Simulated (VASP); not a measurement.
Input of a VASP 6.6.1 run:

Contents of INCAR:

```
SYSTEM = MnO
  PREC = Accurate
  ENCUT = 520
  EDIFF = 1E-8
  ISMEAR = -1
  SIGMA = 0.05
  LREAL = .FALSE.
  LASPH = .TRUE.
  NELM = 150
  ALGO = Normal
  ISIF = 2
  LWAVE = .FALSE.
  LCHARG = .FALSE.
  ISPIN = 2
  MAGMOM = 4 0
  LORBIT = 11
  LMAXMIX = 4
  GGA = PE
  LEFG = .TRUE.
  NBANDS = 20
```

KPOINTS

```
Automatic mesh
0
G
  13 13 13
  0 0 0
```

The input POSCAR:

```
MnO
1.0
    0.0000000000      2.1972838340      2.1972838340
    2.1972838340      0.0000000000      2.1972838340
    2.1972838340      2.1972838340      0.0000000000
Mn O
1 1
Direct
    0.0000000000      0.0000000000      0.0000000000
    0.5000000000      0.5000000000      0.5000000000
```

Potentials or basis: VASP PAW PBE potentials, release 64 (Mn_pv, O).

Command:

```sh
$ cat potpaw_PBE.64/Mn_pv/POTCAR potpaw_PBE.64/O/POTCAR > POTCAR
$ mpirun -np 1 vasp_std > vasp.out
```

Problem. What does it give for the net moment?

Solution. 4.67 μB per cell.

Problem. Estimate the site moments.

Solution. Mn +4.25; O +0.20 μB.

Problem. What does it give for the pressure?

Solution. 3.9 GPa.

Caveat: without QUAD_EFG the Cq values of the log hold for a quadrupole moment of 1 mb, not for the nuclei; a cell with one magnetic atom can't hold antiferromagnetic order, which such compounds often take.

Time and hardware: the VASP run behind this (2 atoms in its input) took 25 s (wall time) on one MPI rank of Intel Xeon 6975P-C (Granite Rapids). The host was shared, so the time is rough.
